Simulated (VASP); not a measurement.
A run of VASP 6.6.1 is set up as follows.

File POSCAR:

```
ZrC
1.0
    0.0000000000      2.3402911600      2.3402911600
    2.3402911600      0.0000000000      2.3402911600
    2.3402911600      2.3402911600      0.0000000000
Zr C
1 1
Direct
    0.5000000000      0.5000000000      0.5000000000
    0.0000000000      0.0000000000      0.0000000000
```

Contents of INCAR.step1:

```
ALGO = Normal
EDIFF = 1E-4
ENCUT = 520
GGA = PE
ISMEAR = -1
LASPH = T
LCHARG = F
LREAL = F
LWAVE = T
NELM = 80
PREC = Accurate
SIGMA = 0.1
```

INCAR.step2

```
ALGO = Normal
EDIFF = 1E-6
EDIFFG = -0.01
ENCUT = 520
IBRION = 2
ISIF = 2
ISMEAR = -1
ISTART = 1
LASPH = T
LCHARG = F
LMIXTAU = T
LREAL = F
LWAVE = F
METAGGA = R2SCAN
NELM = 80
NSW = 50
PREC = Accurate
SIGMA = 0.1
```

Contents of KPOINTS:

```
k-points
0
Gamma
  12 12 12
```

Potentials or basis: VASP PAW PBE potentials, release 64 (Zr_sv, C).

Run with:

```bash
$ cat potpaw_PBE.64/Zr_sv/POTCAR potpaw_PBE.64/C/POTCAR > POTCAR
$ cp INCAR.step1 INCAR
$ mpirun -np 1 vasp_std > vasp.out
$ cp INCAR.step2 INCAR
$ mpirun -np 1 vasp_std > vasp.out
```

Problem. Estimate the band gap on the k mesh.

Solution. Zero (bands 8 and 9 overlap by 1.33 eV).

Final structure:
```
Zr C
1.0
     0.00000    2.34029    2.34029
     2.34029    0.00000    2.34029
     2.34029    2.34029    0.00000
Zr C
1 1
Direct
  0.50000 0.50000 0.50000
  0.00000 0.00000 0.00000
```

Caveat: the relaxation stopped at its first step, so nothing moved.

Run time: the r2SCAN relaxation behind this (2 atoms in its input) took 50 s (wall time) on one MPI rank of Intel Xeon 6975P-C (Granite Rapids). The host was shared, so the time is rough.
